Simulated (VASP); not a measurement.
Runs of VASP 6.6.1 on CuO. The structure is that of space group P4_2/mmc (No. 131), or close to it. The cells are those of the table. 

```tsv
level	potentials or basis	cell	cutoff (eV)	gap on the mesh (eV)	pressure (GPa)
PBEsol	VASP PAW PBE potentials, release 64 (Cu_sv_GW, O_h)	a = 2.895, b = 2.895, c = 5.090 Å, angles 90.0, 90.0, 89.8°, 4 atoms	1340	none	-0.4
BLYP+D3(BJ)	VASP PAW PBE potentials, release 64 (Cu_sv_GW, O)	a = 2.912, b = 2.912, c = 5.178 Å, angles 90.0, 90.0, 89.7°, 4 atoms	820	none	-0.5
BLYP+D4	VASP PAW PBE potentials, release 64 (Cu_sv_GW, O)	a = 2.919, b = 2.919, c = 5.175 Å, angles 90.0, 90.0, 89.7°, 4 atoms	820	none	-0.5
PBE+D3(BJ)	VASP PAW PBE potentials, release 64 (Cu_sv_GW, O)	a = 2.912, b = 2.912, c = 5.141 Å, angles 90.0, 90.0, 89.7°, 4 atoms	820	none	(a)
LDA	VASP PAW LDA potentials, release 64 (Cu_sv_GW, O)	a = 2.854, b = 2.854, c = 5.042 Å, angles 90.0, 90.0, 89.7°, 4 atoms	820	none	-0.1
```

Alike in all rows: task single point; no spin polarisation; k mesh 10 × 10 × 5; smearing fermi-dirac 0.05 eV.

Estimate the missing entries.

(a) -0.7.

Caveats: semilocal functionals often make such compounds metallic where correlation or magnetic order opens a gap, which also shifts bond lengths; the PAW data sets were made with another functional, which shifts forces and pressure a little (at least some runs).

A gap of «none» marks levels without a gap at the run's occupations.

Wall-clock times with 4 atoms in the input: PBE+D3(BJ) single point, 3.5 min; BLYP+D4 single point, 4.3 min; BLYP+D3(BJ) single point, 4.8 min; PBEsol single point, 9.3 min; LDA single point, 10 min. They ran on one MPI rank of various AMD EPYC and Intel Xeon processors. Launch command: `mpirun -np 1 vasp_std > vasp.out`. The times give a sense of scale, and aren't a controlled comparison. The hosts were shared with other jobs, which can slow a run.
